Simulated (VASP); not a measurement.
## Al: single point with LDA

Crystal: Al.

```
CELL_PARAMETERS angstrom
0.00000 1.99138 1.99138
1.99138 0.00000 1.99138
1.99138 1.99138 0.00000
ATOMIC_POSITIONS crystal
Al 0.00000 0.00000 0.00000
```

```json
{"Program": "VASP 6.6.1", "Task": "single point", "Functional": "LDA", "Potentials or basis": "VASP PAW LDA potentials, release 64 (Al)", "Cutoff": "500 eV", "k mesh": "20 × 20 × 20", "Occupations": "methfessel-paxton, width 0.1 eV", "Spin": "no spin polarisation", "Dipole correction": "no", "Further INCAR settings": "ALGO = Normal; EDIFF = 1e-06; NBANDS = 8"}
```

| Property | Result |
| --- | --- |
| Pressure | 0.1 GPa |
| Band gap on the k mesh | zero (an odd number of electrons rules out a gap without spin polarisation) |

Levels at points of the mesh, in eV from the Fermi level:
| k point | band 1 | band 2 | band 3 | band 4 | band 5 | band 6 |
| --- | --- | --- | --- | --- | --- | --- |
| (0.00, 0.00, 0.00) | -11.47 | 12.74 | 12.74 | 12.74 | 14.40 | 14.40 |
| (0.50, 0.00, 0.00) | -4.79 | -4.52 | 11.57 | 11.57 | 11.64 | 11.64 |
| (0.50, 0.50, 0.00) | -3.07 | -1.69 | 5.24 | 5.67 | 5.67 | 9.30 |

Run time: 16 s on 1 thread of Intel Xeon 8481C, on a shared host, peak memory 0.14 GiB.
